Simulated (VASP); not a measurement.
The system is ZnClF, a slab with vacuum.

```
CELL_PARAMETERS angstrom
3.35272 0.00000 0.00000
-1.67636 2.90354 0.00000
0.00000 0.00000 28.34942
ATOMIC_POSITIONS crystal
Zn 0.00000 0.00000 0.32354
F 0.33333 0.66667 0.35519
Cl 0.66667 0.33333 0.27368
```

Base run:

| Quantity | Value |
| --- | --- |
| Program | VASP 6.6.1 |
| Functional | r2SCAN |
| Potentials or basis | VASP PAW PBE potentials, release 64 (Zn, F, Cl) |
| Cutoff | 520 eV |
| k mesh | 12 × 12 × 1 |
| Occupations | gaussian, width 0.01 eV |
| Spin | no spin polarisation |

Its results: band gap on the k mesh 4.12 eV, direct; largest force 0.034 eV/Å.

Question: The run is repeated on the same cell with these changes: functional from r2SCAN to PBE; occupations from gaussian, width 0.01 eV to fermi-dirac, width 0.02 eV. What comes out?

Answer: Band gap on the k mesh 3.49 eV, direct; largest force 0.316 eV/Å.

Caveats: the PAW data sets were made with another functional, which shifts forces and pressure a little (some runs).

A k mesh can miss the band edges.

Wall time of the runs with 3 atoms in the input: PBE single point, 3.3 min; r2SCAN single point, 11 min. They ran on one MPI rank of Intel Xeon Platinum 8259CL (Skylake/Cascade Lake). Launch command: `mpirun -np 1 vasp_std > vasp.out`. The times give a sense of scale, and aren't a controlled comparison. The hosts were shared with other jobs.
